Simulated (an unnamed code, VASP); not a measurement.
Two plane-wave programs on SiO2

Contents of POSCAR:

```
SiO2
1.0
    0.0000000000      4.7167919256      7.3656044956
    2.3571954418      0.0000000000      7.3656044956
    2.3571954418      4.7167919256      0.0000000000
Si O
4 8
Direct
    0.5631505052      0.5631505052      0.9368494948
    0.3131505052      0.3131505052      0.6868494948
    0.6868494948      0.6868494948      0.3131505052
    0.9368494948      0.9368494948      0.5631505052
    0.6250000000      0.1250000000      0.6250000000
    0.6250000000      0.6250000000      0.1250000000
    0.6250000000      0.6250000000      0.6250000000
    0.1250000000      0.6250000000      0.6250000000
    0.1862214369      0.8137785631      0.1862214369
    0.8137785631      0.1862214369      0.8137785631
    0.4362214369      0.0637785631      0.4362214369
    0.0637785631      0.4362214369      0.0637785631
```

File INCAR.step1:

```
PREC     = Accurate       # precision mode
ENCUT    = 660            # plane-wave cutoff, eV
ISMEAR   = 0              # smearing method
SIGMA    = 0.02           # smearing width, eV
LREAL    = False          # projectors in reciprocal space
LASPH    = True           # aspherical terms in the spheres
NELM     = 120            # most SCF steps
NBANDS   = 44             # bands
GGA      = PE             # functional
ALGO     = Normal         # electronic algorithm
EDIFF    = 1E-5           # SCF threshold, eV
LWAVE    = True           # write WAVECAR
LCHARG   = False          # write CHGCAR
GGA_COMPAT= False
```

INCAR.step2

```
PREC     = Accurate       # precision mode
ENCUT    = 660            # plane-wave cutoff, eV
EDIFF    = 1E-6           # SCF threshold, eV
ISMEAR   = 0              # smearing method
SIGMA    = 0.02           # smearing width, eV
LREAL    = False          # projectors in reciprocal space
LASPH    = True           # aspherical terms in the spheres
NELM     = 120            # most SCF steps
ALGO     = Normal         # electronic algorithm
ISIF     = 2              # what is computed and relaxed
LWAVE    = False          # write WAVECAR
LCHARG   = True           # write CHGCAR
METAGGA  = R2SCAN         # meta-GGA
LMIXTAU  = True         
LELF     = True           # ELF
LVHAR    = True         
NBANDS   = 44             # bands
ISTART   = 1            
GGA_COMPAT= False
```

Contents of KPOINTS:

```
Automatic mesh
0
Gamma
  6 6 6
```

Input for the unnamed code:

```yaml
crystal:
  lattice:
    - [0.0, 4.7167919256, 7.3656044956]
    - [2.3571954418, 0.0, 7.3656044956]
    - [2.3571954418, 4.7167919256, 0.0]
  atoms:
    - { symbol: Si, position: [0.5631505052, 0.5631505052, 0.9368494948] }
    - { symbol: Si, position: [0.3131505052, 0.3131505052, 0.6868494948] }
    - { symbol: Si, position: [0.6868494948, 0.6868494948, 0.3131505052] }
    - { symbol: Si, position: [0.9368494948, 0.9368494948, 0.5631505052] }
    - { symbol: O, position: [0.625, 0.125, 0.625] }
    - { symbol: O, position: [0.625, 0.625, 0.125] }
    - { symbol: O, position: [0.625, 0.625, 0.625] }
    - { symbol: O, position: [0.125, 0.625, 0.625] }
    - { symbol: O, position: [0.1862214369, 0.8137785631, 0.1862214369] }
    - { symbol: O, position: [0.8137785631, 0.1862214369, 0.8137785631] }
    - { symbol: O, position: [0.4362214369, 0.0637785631, 0.4362214369] }
    - { symbol: O, position: [0.0637785631, 0.4362214369, 0.0637785631] }
basis:
  ecutwfc: 500
kpoints:
  mp_grid: { grid: [6, 6, 6] }
  band_path: { path: [VBM, CBM], npoints: 2 }
hamiltonian:
  xc: r2scan
scf:
  occupations: { method: gaussian, width: 0.02 }
output:
  forces: true
  stress: true
  eigenvalues: true
checkpoint:
  read: start.run
  write: ck
  compress: false
  write_wavefunctions: false
  write_every: 100000
```

Alike in both runs: task single point; functional r2SCAN; k mesh 6 × 6 × 6; occupations gaussian, width 0.02 eV; no spin polarisation.

|  | VASP | unnamed code |
| --- | --- | --- |
| version | VASP 6.6.1 | unnamed code |
| potentials or method | VASP PAW PBE potentials, release 64 (Si, O) | scalar-relativistic, plane waves, PAW |
| plane-wave cutoff (eV) | 660 | 500 |
| valence electrons in the cell | 64 | 64 |

```tsv
	VASP	unnamed code	unnamed code less VASP
gap on the k mesh at the Fermi level (eV)	6.40	6.40	-0.004
least direct gap on the mesh (eV)	6.40	6.40	-0.004
pressure (GPa)	-0.1	0.0	+0.12
traceless stress, the component that is largest in VASP (GPa)	-0.16	0.00	+0.156
rms of the force components (eV/Å)	0.014	0.000	-0.0137
```

VASP's potentials were made for PBE, not for r2SCAN. Atom by atom the forces differ by 0.014 eV/Å (rms over components). With one functional, cell and mesh, what is left measures potentials, basis and numerics.

Time and hardware:

|  | unnamed code | VASP |
| --- | --- | --- |
| wall time | 59 s | not given |
| run on | 2 threads | 1 core |
| processor | AMD EPYC 7R43 (Zen 3) | virtual AMD Turin |
| launch command | `dft run input.yaml --threads 2 --pin off --max-ram 5120MiB --backend cpu --events-out ev --progress --plain --runs-dir out` | `mpirun -np 1 vasp_std > vasp.out` |

Each time is that of a single run on a shared host, so it is rough. A time includes anything else that the run computed. The unnamed code was a development build. These times show the scale of the cost.
